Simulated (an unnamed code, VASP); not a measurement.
# One calculation of In2Ag, two programs

```xyz
6
Lattice="6.1010 0.0000 0.0000 0.0000 6.1010 0.0000 0.0000 0.0000 6.1010" Properties=species:S:1:pos:R:3 pbc="T T T"
In    4.5758    4.5758    4.5758
In    1.5253    1.5253    4.5758
In    1.5253    4.5758    1.5253
In    4.5758    1.5253    1.5253
Ag    0.0000    0.0000    0.0000
Ag    3.0505    3.0505    3.0505
```

Alike in both runs: task relaxation of cell and atoms; functional PBE; k mesh 6 × 6 × 6; occupations gaussian, width 0.1 eV; no spin polarisation.

|  | VASP | unnamed code |
| --- | --- | --- |
| version | VASP 6.6.1 | unnamed code |
| potentials or method | VASP PAW PBE potentials, release 64 (In_d, Ag) | scalar-relativistic, plane waves, PAW |
| plane-wave cutoff (eV) | 500 | 420 |
| valence electrons in the cell | 74 | 90 |

VASP gave:

| Quantity | Value |
| --- | --- |
| gap on the k mesh at the Fermi level, each at its own relaxed structure (eV) | none |
| relaxed volume (Å³/atom) | 38.39 |
| relaxed length of the cell vector where the two differ most in proportion (Å) | 6.130 |

Problem. Estimate the unnamed code's values.

Solution. gap on the k mesh at the Fermi level, each at its own relaxed structure (eV): none; relaxed volume (Å³/atom): 38.35; relaxed length of the cell vector where the two differ most in proportion (Å): 6.128.

A gap of «none» marks a metal or a gap that the smearing closes. VASP's potentials hold 74 valence electrons a cell and the unnamed code's 90, so a difference there can come from the potentials and not from the codes.

Run times:

- unnamed code: 91 s of wall time on 1 thread of an Intel Xeon at 2.5 GHz (Skylake/Cascade Lake), started by `dft run input.yaml --threads 1 --pin off --max-ram 2560MiB --backend cpu --events-out ev --progress --plain --runs-dir out`.

Each time is that of a single run on a shared host, so it is rough. The unnamed code's time covers its whole relaxation, of 3 steps. The unnamed code was a development build.
